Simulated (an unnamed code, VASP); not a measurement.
**Two plane-wave programs on BAs**

```
B As
1.0
     2.93437    0.00000    0.00000
     0.00000    2.93437    0.00000
     0.00000    0.00000    2.93437
B As
1 1
Direct
  0.50000 0.50000 0.50000
  0.00000 0.00000 0.00000
```

Alike in both runs: functional PBEsol-based screened hybrid with a share of 0.25 of exact exchange and HFSCREEN = 0.207; k mesh 5 × 5 × 5; occupations fermi-dirac, width 0.05 eV; no spin polarisation.

|  | VASP | unnamed code |
| --- | --- | --- |
| version | VASP 6.6.1 | unnamed code |
| potentials or method | VASP PAW PBE potentials, release 64 (B, As) | unnamed-code PAW |
| plane-wave cutoff (eV) | 520 | 420 |
| valence electrons in the cell | 8 | 18 |
| task | single point | band structure |

```csv
,VASP,unnamed code,unnamed code less VASP
gap on the k mesh at the Fermi level (eV),none,none,-
pressure (GPa),-8.7,-8.5,+0.21
```

VASP's potentials were made for PBE, not for PBEsol-based screened hybrid. A gap of «none» marks a metal or a gap that the smearing closes. VASP's potentials hold 8 valence electrons a cell and the unnamed code's 18, so a difference there can come from the potentials and not from the codes.

The k mesh is coarse, so the values compare programs but aren't converged.

How long it took:

- unnamed code: 25 s of wall time on 1 NVIDIA H100 GPU, with 2 threads of an AMD EPYC 7R13 (Zen 3).

Each run was timed once on a host shared with other jobs, which can slow it. A run may also have computed things that aren't shown. The unnamed code was a development build. These times show the scale of the cost.
